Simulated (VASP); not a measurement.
Here is a VASP 6.6.1 calculation.

INCAR

```
PREC = Accurate ; ENCUT = 600
EDIFF = 1E-6 ; ISMEAR = -1
SIGMA = 0.1 ; LREAL = F
LASPH = T ; NELM = 200
ALGO = Normal ; ISIF = 2
LWAVE = F ; LCHARG = F
ISPIN = 2 ; MAGMOM = 3.9
LORBIT = 11 ; LMAXMIX = 6
GGA = PS ; NBANDS = 17
GGA_COMPAT = F
```

Contents of KPOINTS:

```
Automatic mesh
0
Gamma
  10 10 10
```

POSCAR

```
Nd
1.0
    0.0000000000      2.4585000000      2.4585000000
    2.4585000000      0.0000000000      2.4585000000
    2.4585000000      2.4585000000      0.0000000000
Nd
1
Direct
    0.0000000000      0.0000000000      0.0000000000
```

Potentials or basis: VASP PAW PBE potentials, release 64 (Nd).

The run is started by

```console
$ cat potpaw_PBE.64/Nd/POTCAR > POTCAR
$ mpirun -np 1 vasp_std > vasp.out
```

**Question.** Predict the net moment.

**Answer.** 3.93 μB per cell.

**Question.** Estimate the pressure.

**Answer.** -1.1 GPa.

**Question.** Estimate the site moments.

**Answer.** Nd +3.29 μB.

Caveat: the magnetic or orbital state may not be the lowest; the PAW data sets were made with another functional, which shifts forces and pressure a little. The state reached can hang on the start; a lower one may exist.

Run time: the PBEsol single point behind this needed 2 min of wall time on one MPI rank of Intel Xeon 8481C. The host was shared with other jobs.
